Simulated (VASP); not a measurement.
# Mg2Ga2O3 (R-3m) in VASP: further runs, part 2 of 2

VASP 6.6.1. The steps go on from the part before.

## 3. Single point, PBE

This run uses another cell than the first one, of 15.34 Å³/atom.

The input, INCAR:

```
PREC = Accurate ; ENCUT = 600
EDIFF = 1E-6 ; ISMEAR = 0
SIGMA = 0.15 ; LREAL = F
LASPH = T ; NELM = 120
ALGO = Normal ; ISIF = 2
LWAVE = F ; LCHARG = F
GGA = PE ; NBANDS = 33
GGA_COMPAT = F
```

The input, KPOINTS:

```
regular mesh
0
Gamma
  3 3 3
```

The input, POSCAR:

```
Mg2Ga2O3
1.0
    2.9264203746      1.6895695911      3.6193818499
   -2.9264203746      1.6895695911      3.6193818499
    0.0000000000     -3.3791391821      3.6193818499
Mg Ga O
2 2 3
Direct
    0.7491005474      0.7491005474      0.7491005474
    0.2508994526      0.2508994526      0.2508994526
    0.5000000000      0.5000000000      0.5000000000
    0.0000000000      0.0000000000      0.0000000000
    0.5000000000      0.5000000000      0.0000000000
    0.0000000000      0.5000000000      0.5000000000
    0.5000000000      0.0000000000      0.5000000000
```

Potentials or basis: VASP PAW PBE potentials, release 64 (Mg, Ga_d, O).

The run is started by

```sh
cat potpaw_PBE.64/Mg/POTCAR potpaw_PBE.64/Ga_d/POTCAR potpaw_PBE.64/O/POTCAR > POTCAR
mpirun -np 1 vasp_std > vasp.out
```

OUTCAR:

```text
PREC = Accurate
   ENCUT = 600
   EDIFF = 1E-6
   ISMEAR = 0
   LREAL = F
   LASPH = T
   NELM = 120
   ISIF = 2
   GGA = PE

 ion  position               nearest neighbor table
   1  0.749  0.749  0.749-   6 1.91   7 1.91   5 1.91   3 2.70   4 2.72
   2  0.251  0.251  0.251-   6 1.91   7 1.91   5 1.91   3 2.70   4 2.72
   3  0.500  0.500  0.500-   1 2.70   2 2.70
   4  0.000  0.000  0.000-   1 2.72   2 2.72
   5  0.500  0.500  0.000-   1 1.91   2 1.91
   6  0.000  0.500  0.500-   1 1.91   2 1.91
   7  0.500  0.000  0.500-   1 1.91   2 1.91

  LATTYP: Found a trigonal (rhomboedric) cell.
 ALAT       =     4.9516165630
 COS(alpha) =     0.3014308454

  Lattice vectors:

 A1 = (   2.9264203746,   1.6895695911,   3.6193818499)
 A2 = (  -2.9264203746,   1.6895695911,   3.6193818499)
 A3 = (   0.0000000000,  -3.3791391821,   3.6193818499)

Analysis of symmetry for initial positions (statically):
=====================================================================
 Subroutine PRICEL returns:
 Original cell was already a primitive cell.

 Routine SETGRP: Setting up the symmetry group for a
 trigonal (rhombohedral) supercell.

 Subroutine GETGRP returns: Found 12 space group operations
 (whereof 12 operations were pure point group operations)
 out of a pool of 12 trial point group operations.

The static configuration has the point symmetry D_3d.

Analysis of symmetry for dynamics (positions and initial velocities):
=====================================================================
 Subroutine PRICEL returns:
 Original cell was already a primitive cell.

 Routine SETGRP: Setting up the symmetry group for a
 trigonal (rhombohedral) supercell.

 Subroutine GETGRP returns: Found 12 space group operations
 (whereof 12 operations were pure point group operations)
[... 113 lines left out ...]
     AMIX_MAG =   1.60;   BMIX_MAG =  1.00
  volume/ion in A,a.u.               =      15.34       103.51
  Fermi-wavevector in a.u.,A,eV,Ry     =   1.251764  2.365491 21.319144  1.566913
  Thomas-Fermi vector in A             =   2.385696
   LORBIT       =      0    0 simple, 1 ext, 2 COOP (PROOUT), +10 PAW based schemes
   GGA     = PE    functional components
   LHFCALC =     F    Hartree Fock is set to
   AEXX    =    0.0000 exact exchange contribution
   IVDW    =     0    specifies the selected vdW correction
   LEPSILON=     F    determine dielectric tensor
   LRPA    =     F    only Hartree local field effects (RPA)
 non-spin polarized calculation
 Gauss-broadening in eV      SIGMA  =   0.15
  energy-cutoff  :      600.00
  volume of cell :      107.37
 maximum number of plane-waves:      3599
   NGX = 19   NGY = 19   NGZ = 19

 number of electron      47.9999995 magnetization

 Free energy of the ion-electron system (eV)
  ---------------------------------------------------
  ext. energy  EPLUGINS =         0.00000000
  ---------------------------------------------------
  free energy    TOTEN  =       -31.58866190 eV

  energy without entropy =      -31.53765048  energy(sigma->0) =      -31.56315619

 E-fermi :   2.7914     XC(G=0):  -9.7345

 val. band max:        2.7344316074   @ k =  -0.3333   0.3333   0.0000
 cond. band min:       2.8124976753   @ k =  -0.3333   0.3333   0.0000
 fundamental gap:      0.0780660678
 Fermi energy:         2.7913669602

 k-point     1 :       0.0000    0.0000    0.0000
  band No.  band energies     occupation
      1     -14.9087      2.00000
      2     -14.1798      2.00000
      3     -14.1798      2.00000
      4     -11.8727      2.00000
      5     -11.8727      2.00000
      6     -11.8638      2.00000
[... 205 lines left out ...]
     32      10.9729      0.00000
     33      11.0246      0.00000

------------------------ aborting loop because EDIFF is reached ----------------------------------------

  FORCE on cell =-STRESS in cart. coord.  units (eV):
  Direction    XX          YY          ZZ          XY          YZ          ZX
  --------------------------------------------------------------------------------------
  -------------------------------------------------------------------------------------
  Total       -0.1503097     -0.1503097     -0.4831033      0.0000000     -0.0000000      0.0000000
  in kB       -2.2428439     -2.2428439     -7.2086200      0.0000000     -0.0000000      0.0000000
  external PRESSURE =      -3.8981026 kB  Pullay stress =       0.0000000 kB

 VOLUME and BASIS-vectors are now :
 -----------------------------------------------------------------------------
  energy-cutoff  :      600.00
  volume of cell :      107.37
      direct lattice vectors                 reciprocal lattice vectors
     2.926420375  1.689569591  3.619381850     0.170857203  0.098644452  0.092096758
    -2.926420375  1.689569591  3.619381850    -0.170857203  0.098644452  0.092096758
     0.000000000 -3.379139182  3.619381850     0.000000000 -0.197288904  0.092096758

 POSITION                                       TOTAL-FORCE (eV/Angst)
 -----------------------------------------------------------------------------------
      0.00000      0.00000      8.13384        -0.000000     -0.000000     -0.005260
      0.00000      0.00000      2.72430        -0.000000      0.000000      0.005260
      0.00000      0.00000      5.42907         0.000000      0.000000      0.000000
      0.00000      0.00000      0.00000        -0.000000      0.000000      0.000000
      0.00000      1.68957      3.61938        -0.000000      0.000000      0.000000
     -1.46321     -0.84478      3.61938        -0.000000      0.000000      0.000000
      1.46321     -0.84478      3.61938        -0.000000      0.000000      0.000000
 -----------------------------------------------------------------------------------
    total drift:                               -0.000000      0.000000     -0.000000

  FREE ENERGIE OF THE ION-ELECTRON SYSTEM (eV)
  ---------------------------------------------------
  free  energy   TOTEN  =       -31.5886618955 eV

  energy  without entropy=      -31.5376504829  energy(sigma->0) =      -31.56315619
```

OSZICAR:

```text
N       E                     dE             d eps       ncg     rms          rms(c)
DAV:   1     0.474825724836E+03    0.47483E+03   -0.24027E+04   436   0.218E+03
DAV:   2     0.396337271097E+02   -0.43519E+03   -0.39908E+03   452   0.565E+02
DAV:   3    -0.360922054461E+02   -0.75726E+02   -0.72912E+02   487   0.171E+02
DAV:   4    -0.401752649979E+02   -0.40831E+01   -0.40640E+01   453   0.443E+01
DAV:   5    -0.402752483297E+02   -0.99983E-01   -0.99747E-01   478   0.648E+00    0.160E+01
DAV:   6    -0.327372403946E+02    0.75380E+01   -0.34759E+01   487   0.436E+01    0.938E+00
DAV:   7    -0.317373660235E+02    0.99987E+00   -0.34914E+00   485   0.120E+01    0.300E+00
DAV:   8    -0.316074473907E+02    0.12992E+00   -0.45149E-01   426   0.499E+00    0.137E+00
DAV:   9    -0.315906744703E+02    0.16773E-01   -0.10358E-01   566   0.304E+00    0.364E-01
DAV:  10    -0.315887710623E+02    0.19034E-02   -0.10524E-02   440   0.907E-01    0.221E-01
DAV:  11    -0.315886308717E+02    0.14019E-03   -0.19646E-03   508   0.444E-01    0.530E-02
DAV:  12    -0.315886585820E+02   -0.27710E-04   -0.28165E-04   552   0.213E-01    0.194E-02
DAV:  13    -0.315886674015E+02   -0.88194E-05   -0.54440E-05   432   0.603E-02    0.179E-02
DAV:  14    -0.315886623406E+02    0.50609E-05   -0.12574E-05   492   0.454E-02    0.406E-03
DAV:  15    -0.315886618955E+02    0.44515E-06   -0.19928E-06   350   0.153E-02
   1 F= -.31588662E+02 E0= -.31563156E+02  d E =-.510114E-01
```

stdout:

```text
POSCAR found type information on POSCAR MgGaO
 POSCAR found :  3 types and       7 ions
 scaLAPACK will be used
 LDA part: xc-table for (Slater+PW92), standard interpolation
 POSCAR, INCAR and KPOINTS ok, starting setup
 FFT: planning ... GRIDC
 FFT: planning ... GRID_SOFT
 FFT: planning ... GRID
 WAVECAR not read
 entering main loop
```

Wall time 21 s (1 thread of Intel Xeon 8481C, shared host); peak memory 0.25 GiB.

Results:

- Free energy: -31.5887 eV
- Pressure: -0.4 GPa
- Largest force: 0.005 eV/Å
- Band gap on the k mesh: zero (bands 24 and 25 overlap by 0.02 eV)

Forces in eV/Å, atoms in the order of the input:
```
Mg   0.000  0.000 -0.005
Mg   0.000  0.000  0.005
Ga   0.000  0.000  0.000
Ga   0.000  0.000  0.000
O    0.000  0.000  0.000
O    0.000  0.000  0.000
O    0.000  0.000  0.000
```

Stress tensor (GPa, compression positive):
```
-0.22  0.00  0.00
 0.00 -0.22  0.00
 0.00  0.00 -0.72
```

Caveat: the k points lie up to 0.46 Å⁻¹ apart.

The gap in the log of VASP goes by the Fermi energy; the results here count the filled bands.